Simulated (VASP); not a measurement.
# O (Pm-3m) in VASP: single point with PBEsol

Aim: the single point of O with PBEsol.

All numbers are computed with VASP 6.6.1; they aren't measurements. Logs are shortened: lines on timing, memory, paths and dates and some standing lists are left out, and cuts for length are marked.

**1. The cell of the first run**

The structure is cubic, space group Pm-3m (No. 221). The conventional cell has a = 3.913 Å, b = 3.913 Å, c = 3.913 Å, α = 90.00°, β = 90.00°, γ = 90.00°. Within 3.6 Å of O (site symmetry 4/mmm) lie 8 O at 2.77 Å.

**2. Single point, PBEsol**

File INCAR:

```
SYSTEM = O
ALGO = Normal ; EDIFF = 1E-6
ENCUT = 600 ; GGA = PS
GGA_COMPAT = .FALSE. ; ISIF = 2
ISMEAR = 1 ; LASPH = .TRUE.
LCHARG = .FALSE. ; LREAL = .FALSE.
LWAVE = .FALSE. ; NBANDS = 16
NELM = 120 ; PREC = Accurate
SIGMA = 0.1
```

File KPOINTS:

```
k-points
0
G
  6 6 6
  0 0 0
```

File POSCAR:

```
O
1.0
    3.9134600000      0.0000000000      0.0000000000
    0.0000000000      3.9134600000      0.0000000000
    0.0000000000      0.0000000000      3.9134600000
O
3
Direct
    0.0000000000      0.5000000000      0.0000000000
    0.0000000000      0.0000000000      0.5000000000
    0.5000000000      0.0000000000      0.0000000000
```

Potentials or basis: VASP PAW PBE potentials, release 64 (O).

Started as:

```
cat potpaw_PBE.64/O/POTCAR > POTCAR
mpirun -np 1 vasp_std > vasp.out
```

OUTCAR:

```text
SYSTEM = O
   EDIFF = 1E-6
   ENCUT = 600
   GGA = PS
   ISIF = 2
   ISMEAR = 1
   LASPH = .TRUE.
   LREAL = .FALSE.
   NELM = 120
   PREC = Accurate

 ion  position               nearest neighbor table
   1  0.000  0.500  0.000-
   2  0.000  0.000  0.500-
   3  0.500  0.000  0.000-

  LATTYP: Found a simple cubic cell.
 ALAT       =     3.9134600000

  Lattice vectors:

 A1 = (   3.9134600000,   0.0000000000,   0.0000000000)
 A2 = (   0.0000000000,   3.9134600000,   0.0000000000)
 A3 = (   0.0000000000,   0.0000000000,   3.9134600000)

Analysis of symmetry for initial positions (statically):
=====================================================================
 Subroutine PRICEL returns:
 Original cell was already a primitive cell.

 Routine SETGRP: Setting up the symmetry group for a
 simple cubic supercell.

 Subroutine GETGRP returns: Found 48 space group operations
 (whereof 48 operations were pure point group operations)
 out of a pool of 48 trial point group operations.

The static configuration has the point symmetry O_h .

Analysis of symmetry for dynamics (positions and initial velocities):
=====================================================================
 Subroutine PRICEL returns:
 Original cell was already a primitive cell.

 Routine SETGRP: Setting up the symmetry group for a
 simple cubic supercell.

 Subroutine GETGRP returns: Found 48 space group operations
 (whereof 48 operations were pure point group operations)
 out of a pool of 48 trial point group operations.

The dynamic configuration has the point symmetry O_h .

 Subroutine INISYM returns: Found 48 space group operations
 (whereof 48 operations are pure point group operations),
 and found     1 'primitive' translations

----------------------------------------------------------------------------------------

                                     Primitive cell

  volume of cell :      59.9353

  direct lattice vectors                    reciprocal lattice vectors
     3.913460000  0.000000000  0.000000000     0.255528356  0.000000000  0.000000000
     0.000000000  3.913460000  0.000000000     0.000000000  0.255528356  0.000000000
     0.000000000  0.000000000  3.913460000     0.000000000  0.000000000  0.255528356

  length of vectors
     3.913460000  3.913460000  3.913460000     0.255528356  0.255528356  0.255528356

  position of ions in fractional coordinates (direct lattice)
     0.000000000  0.500000000  0.000000000
     0.000000000  0.000000000  0.500000000
     0.500000000  0.000000000  0.000000000

  ion indices of the primitive-cell ions
   primitive index   ion index
                 1           1
                 2           2
                 3           3

----------------------------------------------------------------------------------------

 KPOINTS: k-points

Automatic generation of k-mesh.
 Grid dimensions read from file:
 generate k-points for:    6    6    6

 Generating k-lattice:

  Cartesian coordinates                     Fractional coordinates (reciprocal lattice)
     0.042588059  0.000000000  0.000000000     0.166666667  0.000000000  0.000000000
     0.000000000  0.042588059  0.000000000     0.000000000  0.166666667  0.000000000
     0.000000000  0.000000000  0.042588059     0.000000000  0.000000000  0.166666667

  Length of vectors
     0.042588059  0.042588059  0.042588059

  Shift w.r.t. Gamma in fractional coordinates (k-lattice)
     0.000000000  0.000000000  0.000000000

 Subroutine IBZKPT returns following result:
 ===========================================

 Found     20 irreducible k-points:

 Following reciprocal coordinates:
            Coordinates               Weight
  0.000000  0.000000  0.000000      1.000000
  0.166667  0.000000  0.000000      6.000000
  0.333333  0.000000  0.000000      6.000000
  0.500000  0.000000  0.000000      3.000000
  0.166667  0.166667  0.000000     12.000000
  0.333333  0.166667  0.000000     24.000000
[... 12 lines left out ...]
  0.500000  0.500000  0.333333      6.000000
  0.500000  0.500000  0.500000      1.000000
   k-points           NKPTS =     20   k-points in BZ     NKDIM =     20   number of bands    NBANDS=     16
   number of dos      NEDOS =    301   number of ions     NIONS =      3
   total plane-waves  NPLWV =  32768
   dimension x,y,z NGX =    32 NGY =   32 NGZ =   32
   dimension x,y,z NGXF=    64 NGYF=   64 NGZF=   64
   ions per type =               3
   NGX,Y,Z   is equivalent  to a cutoff of  13.59, 13.59, 13.59 a.u.
   NGXF,Y,Z  is equivalent  to a cutoff of  27.19, 27.19, 27.19 a.u.
 SYSTEM =  O
   PREC   = accura    normal or accurate (medium, high low for compatibility)
   ISTART =      0    job   : 0-new  1-cont  2-samecut
   ICHARG =      2    charge: 1-file 2-atom 10-const
   ISPIN  =      1    spin polarized calculation?
   LNONCOLLINEAR =      F non collinear calculations
   LSORBIT =      F    spin-orbit coupling
   LASPH  =      T    aspherical Exc in radial PAW
   ENCUT  =  600.0 eV  44.10 Ry    6.64 a.u.   7.82  7.82  7.82*2*pi/ulx,y,z
   NELM   =    120;   NELMIN=  2; NELMDL= -5     # of ELM steps
   EDIFF  = 0.1E-05   stopping-criterion for ELM
   LREAL  =      F    real-space projection
   EDIFFG = 0.1E-04   stopping-criterion for IOM
   NSW    =      0    number of steps for IOM
   IBRION =     -1    ionic relax: 0-MD 1-quasi-New 2-CG
   NFREE  =      0    steps in history (QN), initial steepest desc. (CG)
   ISIF   =      2    stress and relaxation
   ISYM   =      2    0-nonsym 1-usesym 2-fastsym
   POTIM  = 0.5000    time-step for ionic-motion
   TEBEG  =    0.0;   TEEND  =   0.0 temperature during run
   PSTRESS=    0.0 pullay stress
   NELECT =      18.0000    total number of electrons
   NUPDOWN=      -1.0000    fix difference up-down
   EMIN   =  10.00;   EMAX   =-10.00  energy-range for DOS
   EFERMI =   0.00;   METHOD = LEGACY
   ISMEAR =     1;   SIGMA  =   0.10  broadening in eV -4-tet -1-fermi 0-gaus
   EFERMI_NEDOS =   21; number of points for ismear=-14 and -15
   IALGO  =     38    algorithm
   IMIX   =      4    mixing-type and parameters
     AMIX     =   0.40;   BMIX     =  1.00
     AMIX_MAG =   1.60;   BMIX_MAG =  1.00
  volume/ion in A,a.u.               =      19.98       134.82
  Fermi-wavevector in a.u.,A,eV,Ry     =   1.096322  2.071748 16.353138  1.201922
  Thomas-Fermi vector in A             =   2.232662
   LORBIT       =      0    0 simple, 1 ext, 2 COOP (PROOUT), +10 PAW based schemes
   GGA     = PS    functional components
   LHFCALC =     F    Hartree Fock is set to
   AEXX    =    0.0000 exact exchange contribution
   IVDW    =     0    specifies the selected vdW correction
   LEPSILON=     F    determine dielectric tensor
   LRPA    =     F    only Hartree local field effects (RPA)
 non-spin polarized calculation
 Methfessel and Paxton  Order N= 1 SIGMA  =   0.10
  energy-cutoff  :      600.00
  volume of cell :       59.94
 maximum number of plane-waves:      2016
 NGX is ok and might be reduce to    32

 number of electron      17.9999982 magnetization

 Free energy of the ion-electron system (eV)
  ---------------------------------------------------
  ext. energy  EPLUGINS =         0.00000000
  ---------------------------------------------------
  free energy    TOTEN  =        -4.62426836 eV

  energy without entropy =       -4.61883520  energy(sigma->0) =       -4.62245731

 E-fermi :  -5.1849     XC(G=0):  -7.4913

 val. band max:       -5.2065348290   @ k =   0.5000   0.3333   0.3333
 cond. band min:      -5.1754641297   @ k =   0.5000   0.3333   0.1667
 fundamental gap:      0.0310706993
 Fermi energy:        -5.1849319850

 k-point     1 :       0.0000    0.0000    0.0000
  band No.  band energies     occupation
      1     -21.4250      2.00000
      2     -20.2488      2.00000
      3     -20.2488      2.00000
      4      -6.8755      2.00000
      5      -6.8755      2.00000
      6      -6.8755      2.00000
[... 8 lines left out ...]
     15      11.3731      0.00000
     16      11.3731      0.00000

 k-point     2 :       0.1667    0.0000    0.0000
  band No.  band energies     occupation
      1     -21.3590      2.00000
      2     -20.3221      2.00000
      3     -20.2452      2.00000
      4      -6.7938      2.00000
      5      -6.7938      2.00000
      6      -6.7877      2.00000
[... 8 lines left out ...]
     15      10.6186      0.00000
     16      11.6973      0.00000

 k-point     3 :       0.3333    0.0000    0.0000
  band No.  band energies     occupation
      1     -21.1863      2.00000
      2     -20.5095      2.00000
      3     -20.2378      2.00000
      4      -6.5904      2.00000
      5      -6.5904      2.00000
      6      -6.5188      2.00000
[... 8 lines left out ...]
     15      10.4984      0.00000
     16      12.4375      0.00000

 k-point     4 :       0.5000    0.0000    0.0000
  band No.  band energies     occupation
      1     -21.0450      2.00000
      2     -20.6582      2.00000
      3     -20.2341      2.00000
      4      -6.4485      2.00000
      5      -6.4485      2.00000
      6      -6.1609      2.00000
[... 8 lines left out ...]
     15      10.8270      0.00000
     16      12.8440      0.00000
[... 248 lines left out ...]
 k-point    18 :       0.5000    0.3333    0.3333
  band No.  band energies     occupation
      1     -20.7227      2.00000
      2     -20.6199      2.00000
      3     -20.5182      2.00000
      4      -7.5701      2.00000
      5      -6.7341      2.00000
      6      -6.6384      2.00000
[... 8 lines left out ...]
     15      10.2568      0.00000
     16      11.0128      0.00000

 k-point    19 :       0.5000    0.5000    0.3333
  band No.  band energies     occupation
      1     -20.6159      2.00000
      2     -20.6136      2.00000
      3     -20.6136      2.00000
      4      -7.7152      2.00000
      5      -6.8369      2.00000
      6      -6.6692      2.00000
[... 8 lines left out ...]
     15      10.1287      0.00000
     16      11.1671      0.00000

 k-point    20 :       0.5000    0.5000    0.5000
  band No.  band energies     occupation
      1     -20.6074      2.00000
      2     -20.6074      2.00000
      3     -20.6074      2.00000
      4      -7.8850      2.00000
      5      -6.8191      2.00000
      6      -6.8191      2.00000
[... 8 lines left out ...]
     15      10.8732      0.00000
     16      10.8732      0.00000

------------------------ aborting loop because EDIFF is reached ----------------------------------------

  FORCE on cell =-STRESS in cart. coord.  units (eV):
  Direction    XX          YY          ZZ          XY          YZ          ZX
  --------------------------------------------------------------------------------------
  -------------------------------------------------------------------------------------
  Total       -6.1964996     -6.1964996     -6.1964996     -0.0000000     -0.0000000      0.0000000
  in kB     -165.6434674   -165.6434674   -165.6434674     -0.0000000     -0.0000000      0.0000000
  external PRESSURE =    -165.6434674 kB  Pullay stress =       0.0000000 kB

 VOLUME and BASIS-vectors are now :
 -----------------------------------------------------------------------------
  energy-cutoff  :      600.00
  volume of cell :       59.94
      direct lattice vectors                 reciprocal lattice vectors
     3.913460000  0.000000000  0.000000000     0.255528356  0.000000000  0.000000000
     0.000000000  3.913460000  0.000000000     0.000000000  0.255528356  0.000000000
     0.000000000  0.000000000  3.913460000     0.000000000  0.000000000  0.255528356

 POSITION                                       TOTAL-FORCE (eV/Angst)
 -----------------------------------------------------------------------------------
      0.00000      1.95673      0.00000         0.000000      0.000000      0.000000
      0.00000      0.00000      1.95673         0.000000      0.000000      0.000000
      1.95673      0.00000      0.00000         0.000000      0.000000      0.000000
 -----------------------------------------------------------------------------------
    total drift:                                0.000000      0.000000     -0.000000

  FREE ENERGIE OF THE ION-ELECTRON SYSTEM (eV)
  ---------------------------------------------------
  free  energy   TOTEN  =        -4.6242683607 eV

  energy  without entropy=       -4.6188351987  energy(sigma->0) =       -4.62245731
```

It took 8.1 s on 1 thread of Intel Xeon 8481C, shared host; peak memory 0.17 GiB.

Results:

| Quantity | Value |
| --- | --- |
| Free energy | -4.6243 eV |
| Pressure | -16.6 GPa |
| Band gap on the k mesh | zero (bands 9 and 10 overlap by 0.81 eV) |

Levels at points of the mesh, in eV from the Fermi level:
```
           k point  band 7  band 8  band 9  band 10  band 11  band 12
(0.00, 0.00, 0.00)   -0.13   -0.13   -0.13     0.44     0.44     0.44
(0.50, 0.00, 0.00)   -0.76   -0.46   -0.46    -0.30     0.27     0.27
(0.50, 0.50, 0.00)   -0.61   -0.61   -0.44    -0.44     0.36     0.53
(0.50, 0.50, 0.50)   -1.63    0.37    0.37     0.54     0.54     0.54
```

Caveat: the cell stands under tension; the nearest neighbours stand farther apart than a usual bond; the PAW data sets were made with another functional, which shifts forces and pressure a little.

The gap in the log of VASP goes by the Fermi energy; the results here count the filled bands.